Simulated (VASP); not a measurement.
# Nd4S (Im-3m) in VASP: a series of runs

Nd4S is run at these levels: PBE; tasks: single point, relaxation of cell and atoms.

All numbers are computed with VASP 6.6.1; they aren't measurements. Logs are shortened: lines on timing, memory, paths and dates and some standing lists are left out, and cuts for length are marked.

**1. The cell of the first run**

It takes space group Im-3m (No. 229, cubic). Conventional cell: a = 6.411 Å, b = 6.411 Å, c = 6.411 Å, α = 90.00°, β = 90.00°, γ = 90.00°. Within 3.7 Å of Nd (site symmetry -3m) lie 2 S at 2.78 Å and 6 Nd at 3.21 Å. Within 3.7 Å of S (site symmetry m-3m) lie 8 Nd at 2.78 Å.

The cell was generated, and may not be a known phase.

**2. Single point, PBE**

INCAR reads:

```
  PREC = Accurate
  ENCUT = 500
  EDIFF = 1E-6
  ISMEAR = 0
  SIGMA = 0.1
  LREAL = False
  LASPH = True
  NELM = 200
  ALGO = Normal
  ISIF = 2
  LWAVE = False
  LCHARG = True
  GGA = PE
  LELF = True
  LVHAR = True
  NBANDS = 33
  GGA_COMPAT = False
  LMAXMIX = 6
```

KPOINTS reads:

```
regular mesh
0
Gamma
  4 4 4
```

POSCAR reads:

```
Nd4S
1.0
   -3.2054790200      3.2054790200      3.2054790200
    3.2054790200     -3.2054790200      3.2054790200
    3.2054790200      3.2054790200     -3.2054790200
Nd S
4 1
Direct
    0.5000000000      0.5000000000      0.5000000000
    0.5000000000      0.0000000000      0.0000000000
    0.0000000000      0.0000000000      0.5000000000
    0.0000000000      0.5000000000      0.0000000000
    0.0000000000      0.0000000000      0.0000000000
```

Potentials or basis: VASP PAW PBE potentials, release 64 (Nd_3, S), 4f in core.

On the command line:

```console
> cat potpaw_PBE.64/Nd_3/POTCAR potpaw_PBE.64/S/POTCAR > POTCAR
> mpirun -np 1 vasp_std > vasp.out
```

OUTCAR:

```text
PREC = Accurate
   ENCUT = 500
   EDIFF = 1E-6
   ISMEAR = 0
   LREAL = False
   LASPH = True
   NELM = 200
   ISIF = 2
   GGA = PE

 ion  position               nearest neighbor table
   1  0.500  0.500  0.500-   5 2.78   5 2.78   4 3.21   2 3.21   2 3.21   4 3.21   3 3.21   3 3.21

   2  0.500  0.000  0.000-   5 2.78   5 2.78   4 3.21   1 3.21   1 3.21   3 3.21   3 3.21   4 3.21

   3  0.000  0.000  0.500-   5 2.78   5 2.78   4 3.21   1 3.21   2 3.21   4 3.21   2 3.21   1 3.21

   4  0.000  0.500  0.000-   5 2.78   5 2.78   3 3.21   1 3.21   2 3.21   3 3.21   1 3.21   2 3.21

   5  0.000  0.000  0.000-   1 2.78   2 2.78   3 2.78   4 2.78   3 2.78   4 2.78   2 2.78   1 2.78

  LATTYP: Found a body centered cubic cell.
 ALAT       =     6.4109580400

  Lattice vectors:

 A1 = (  -3.2054790200,   3.2054790200,   3.2054790200)
 A2 = (   3.2054790200,  -3.2054790200,   3.2054790200)
 A3 = (   3.2054790200,   3.2054790200,  -3.2054790200)

Analysis of symmetry for initial positions (statically):
=====================================================================
 Subroutine PRICEL returns:
 Original cell was already a primitive cell.

 Routine SETGRP: Setting up the symmetry group for a
 body centered cubic supercell.

 Subroutine GETGRP returns: Found 48 space group operations
 (whereof 48 operations were pure point group operations)
 out of a pool of 48 trial point group operations.

The static configuration has the point symmetry O_h .

Analysis of symmetry for dynamics (positions and initial velocities):
=====================================================================
 Subroutine PRICEL returns:
 Original cell was already a primitive cell.

 Routine SETGRP: Setting up the symmetry group for a
 body centered cubic supercell.

 Subroutine GETGRP returns: Found 48 space group operations
 (whereof 48 operations were pure point group operations)
 out of a pool of 48 trial point group operations.

The dynamic configuration has the point symmetry O_h .

 Subroutine INISYM returns: Found 48 space group operations
 (whereof 48 operations are pure point group operations),
 and found     1 'primitive' translations

----------------------------------------------------------------------------------------

                                     Primitive cell

  volume of cell :     131.7464

  direct lattice vectors                    reciprocal lattice vectors
    -3.205479020  3.205479020  3.205479020     0.000000000  0.155982927  0.155982927
     3.205479020 -3.205479020  3.205479020     0.155982927  0.000000000  0.155982927
     3.205479020  3.205479020 -3.205479020     0.155982927  0.155982927  0.000000000

  length of vectors
     5.552052525  5.552052525  5.552052525     0.220593171  0.220593171  0.220593171

  position of ions in fractional coordinates (direct lattice)
     0.500000000  0.500000000  0.500000000
     0.500000000  0.000000000  0.000000000
     0.000000000  0.000000000  0.500000000
     0.000000000  0.500000000  0.000000000
     0.000000000  0.000000000  0.000000000

  ion indices of the primitive-cell ions
   primitive index   ion index
                 1           1
                 2           2
                 3           3
                 4           4
                 5           5

----------------------------------------------------------------------------------------

 KPOINTS: regular mesh

Automatic generation of k-mesh.
 Grid dimensions read from file:
 generate k-points for:    4    4    4

 Generating k-lattice:

  Cartesian coordinates                     Fractional coordinates (reciprocal lattice)
     0.000000000  0.038995732  0.038995732     0.250000000  0.000000000  0.000000000
     0.038995732  0.000000000  0.038995732     0.000000000  0.250000000  0.000000000
     0.038995732  0.038995732  0.000000000     0.000000000  0.000000000  0.250000000

  Length of vectors
     0.055148293  0.055148293  0.055148293

  Shift w.r.t. Gamma in fractional coordinates (k-lattice)
     0.000000000  0.000000000  0.000000000

 Subroutine IBZKPT returns following result:
 ===========================================

 Found      8 irreducible k-points:

 Following reciprocal coordinates:
            Coordinates               Weight
  0.000000  0.000000  0.000000      1.000000
  0.250000  0.000000  0.000000     12.000000
  0.500000  0.000000  0.000000      6.000000
  0.250000  0.250000  0.000000     24.000000
  0.250000  0.250000  0.250000      2.000000
 -0.250000  0.250000  0.250000      6.000000
  0.500000  0.500000  0.250000     12.000000
  0.500000  0.500000  0.500000      1.000000
   k-points           NKPTS =      8   k-points in BZ     NKDIM =      8   number of bands    NBANDS=     33
   number of dos      NEDOS =    301   number of ions     NIONS =      5
   total plane-waves  NPLWV =  64000
   dimension x,y,z NGX =    40 NGY =   40 NGZ =   40
   dimension x,y,z NGXF=    80 NGYF=   80 NGZF=   80
   ions per type =               4   1
   NGX,Y,Z   is equivalent  to a cutoff of  11.98, 11.98, 11.98 a.u.
   NGXF,Y,Z  is equivalent  to a cutoff of  23.95, 23.95, 23.95 a.u.
 SYSTEM =  unknown system
   PREC   = accura    normal or accurate (medium, high low for compatibility)
   ISTART =      0    job   : 0-new  1-cont  2-samecut
   ICHARG =      2    charge: 1-file 2-atom 10-const
   ISPIN  =      1    spin polarized calculation?
   LNONCOLLINEAR =      F non collinear calculations
   LSORBIT =      F    spin-orbit coupling
   LASPH  =      T    aspherical Exc in radial PAW
   ENCUT  =  500.0 eV  36.75 Ry    6.06 a.u.  10.12 10.12 10.12*2*pi/ulx,y,z
   NELM   =    200;   NELMIN=  2; NELMDL= -5     # of ELM steps
   EDIFF  = 0.1E-05   stopping-criterion for ELM
   LREAL  =      F    real-space projection
   EDIFFG = 0.1E-04   stopping-criterion for IOM
   NSW    =      0    number of steps for IOM
   IBRION =     -1    ionic relax: 0-MD 1-quasi-New 2-CG
   NFREE  =      0    steps in history (QN), initial steepest desc. (CG)
   ISIF   =      2    stress and relaxation
   ISYM   =      2    0-nonsym 1-usesym 2-fastsym
   POTIM  = 0.5000    time-step for ionic-motion
   TEBEG  =    0.0;   TEEND  =   0.0 temperature during run
   PSTRESS=    0.0 pullay stress
   NELECT =      50.0000    total number of electrons
   NUPDOWN=      -1.0000    fix difference up-down
   EMIN   =  10.00;   EMAX   =-10.00  energy-range for DOS
   EFERMI =   0.00;   METHOD = LEGACY
   ISMEAR =     0;   SIGMA  =   0.10  broadening in eV -4-tet -1-fermi 0-gaus
   EFERMI_NEDOS =   21; number of points for ismear=-14 and -15
   IALGO  =     38    algorithm
   IMIX   =      4    mixing-type and parameters
     AMIX     =   0.40;   BMIX     =  1.00
     AMIX_MAG =   1.60;   BMIX_MAG =  1.00
  volume/ion in A,a.u.               =      26.35       177.81
  Fermi-wavevector in a.u.,A,eV,Ry     =   1.185273  2.239842 19.114460  1.404873
  Thomas-Fermi vector in A             =   2.321471
   LORBIT       =      0    0 simple, 1 ext, 2 COOP (PROOUT), +10 PAW based schemes
   GGA     = PE    functional components
   LHFCALC =     F    Hartree Fock is set to
   AEXX    =    0.0000 exact exchange contribution
   IVDW    =     0    specifies the selected vdW correction
   LEPSILON=     F    determine dielectric tensor
   LRPA    =     F    only Hartree local field effects (RPA)
 non-spin polarized calculation
 Gauss-broadening in eV      SIGMA  =   0.10
  energy-cutoff  :      500.00
  volume of cell :      131.75
 maximum number of plane-waves:      3367
   NGX = 21   NGY = 21   NGZ = 21

 number of electron      50.0000000 magnetization

 Free energy of the ion-electron system (eV)
  ---------------------------------------------------
  ext. energy  EPLUGINS =         0.00000000
  ---------------------------------------------------
  free energy    TOTEN  =       -23.98727321 eV

  energy without entropy =      -23.94778661  energy(sigma->0) =      -23.96752991

 E-fermi :   5.0042     XC(G=0): -10.4442

 val. band max:        4.9916143713   @ k =   0.5000   0.0000   0.0000
 cond. band min:       5.0454162629   @ k =   0.5000   0.5000   0.2500
 fundamental gap:      0.0538018916
 Fermi energy:         5.0042284100

 k-point     1 :       0.0000    0.0000    0.0000
  band No.  band energies     occupation
      1     -33.0066      2.00000
      2     -32.6120      2.00000
      3     -32.6120      2.00000
      4     -32.6120      2.00000
      5     -15.0086      2.00000
      6     -15.0086      2.00000
[... 25 lines left out ...]
     32       8.5247      0.00000
     33       8.7284      0.00000

 k-point     2 :       0.2500    0.0000    0.0000
  band No.  band energies     occupation
      1     -32.9490      2.00000
      2     -32.6699      2.00000
      3     -32.6145      2.00000
      4     -32.6140      2.00000
      5     -15.0572      2.00000
      6     -14.9489      2.00000
[... 25 lines left out ...]
     32       8.3840      0.00000
     33       8.6168      0.00000

 k-point     3 :       0.5000    0.0000    0.0000
  band No.  band energies     occupation
      1     -32.8109      2.00000
      2     -32.8085      2.00000
      3     -32.6171      2.00000
      4     -32.6159      2.00000
      5     -15.1115      2.00000
      6     -14.9217      2.00000
[... 25 lines left out ...]
     32       7.5140      0.00000
     33       7.5684      0.00000

 k-point     4 :       0.2500    0.2500    0.0000
  band No.  band energies     occupation
      1     -32.8507      2.00000
      2     -32.7124      2.00000
      3     -32.7115      2.00000
      4     -32.5776      2.00000
      5     -15.1276      2.00000
      6     -14.6306      2.00000
[... 25 lines left out ...]
     32       7.7004      0.00000
     33       7.8460      0.00000

 k-point     5 :       0.2500    0.2500    0.2500
  band No.  band energies     occupation
      1     -32.7171      2.00000
      2     -32.7136      2.00000
      3     -32.7136      2.00000
      4     -32.7136      2.00000
      5     -14.6978      2.00000
      6     -14.2524      2.00000
[... 25 lines left out ...]
     32       7.7313      0.00000
     33       7.7387      0.00000

 k-point     6 :      -0.2500    0.2500    0.2500
  band No.  band energies     occupation
      1     -32.9069      2.00000
      2     -32.7095      2.00000
      3     -32.7095      2.00000
      4     -32.5209      2.00000
      5     -15.4063      2.00000
      6     -14.8780      2.00000
[... 25 lines left out ...]
     32       7.7245      0.00000
     33       8.7551      0.00000

 k-point     7 :       0.5000    0.5000    0.2500
  band No.  band energies     occupation
      1     -32.8075      2.00000
      2     -32.8063      2.00000
      3     -32.7494      2.00000
      4     -32.4828      2.00000
      5     -15.5738      2.00000
      6     -14.8656      2.00000
[... 25 lines left out ...]
     32       7.9229      0.00000
     33       8.3755      0.00000

 k-point     8 :       0.5000    0.5000    0.5000
  band No.  band energies     occupation
      1     -32.8042      2.00000
      2     -32.8042      2.00000
      3     -32.8042      2.00000
      4     -32.4272      2.00000
      5     -15.8588      2.00000
      6     -15.0147      2.00000
[... 25 lines left out ...]
     32       7.9252      0.00000
     33       7.9252      0.00000

------------------------ aborting loop because EDIFF is reached ----------------------------------------

  FORCE on cell =-STRESS in cart. coord.  units (eV):
  Direction    XX          YY          ZZ          XY          YZ          ZX
  --------------------------------------------------------------------------------------
  -------------------------------------------------------------------------------------
  Total        9.5034395      9.5034395      9.5034395      0.0000000      0.0000000      0.0000000
  in kB      115.5719894    115.5719894    115.5719894      0.0000000      0.0000000      0.0000000
  external PRESSURE =     115.5719894 kB  Pullay stress =       0.0000000 kB

 VOLUME and BASIS-vectors are now :
 -----------------------------------------------------------------------------
  energy-cutoff  :      500.00
  volume of cell :      131.75
      direct lattice vectors                 reciprocal lattice vectors
    -3.205479020  3.205479020  3.205479020     0.000000000  0.155982927  0.155982927
     3.205479020 -3.205479020  3.205479020     0.155982927  0.000000000  0.155982927
     3.205479020  3.205479020 -3.205479020     0.155982927  0.155982927  0.000000000

 POSITION                                       TOTAL-FORCE (eV/Angst)
 -----------------------------------------------------------------------------------
      1.60274      1.60274      1.60274         0.000000      0.000000      0.000000
     -1.60274      1.60274      1.60274         0.000000      0.000000      0.000000
      1.60274      1.60274     -1.60274        -0.000000     -0.000000      0.000000
      1.60274     -1.60274      1.60274        -0.000000     -0.000000     -0.000000
      0.00000      0.00000      0.00000        -0.000000      0.000000     -0.000000
 -----------------------------------------------------------------------------------
    total drift:                                0.000000     -0.000000      0.000000

  FREE ENERGIE OF THE ION-ELECTRON SYSTEM (eV)
  ---------------------------------------------------
  free  energy   TOTEN  =       -23.9872732072 eV

  energy  without entropy=      -23.9477866088  energy(sigma->0) =      -23.96752991
```

Run time: 22 s. Hardware: 1 thread of Intel Xeon 6975P-C (Granite Rapids), shared host; peak memory 0.24 GiB.

Results:

| Quantity | Value |
| --- | --- |
| Free energy | -23.9873 eV |
| Pressure | 11.6 GPa |
| Band gap on the k mesh | zero (bands 25 and 26 overlap by 1.00 eV) |

Caveat: the cell stands under pressure; spin-orbit coupling is left out, which moves the levels of the heavy elements; the 4f electrons are frozen in the core, so they carry no moment and show no levels; the run has no spin polarisation.

(Part 1 of 2 ends here.)

The gap in the log of VASP goes by the Fermi energy; the results here count the filled bands.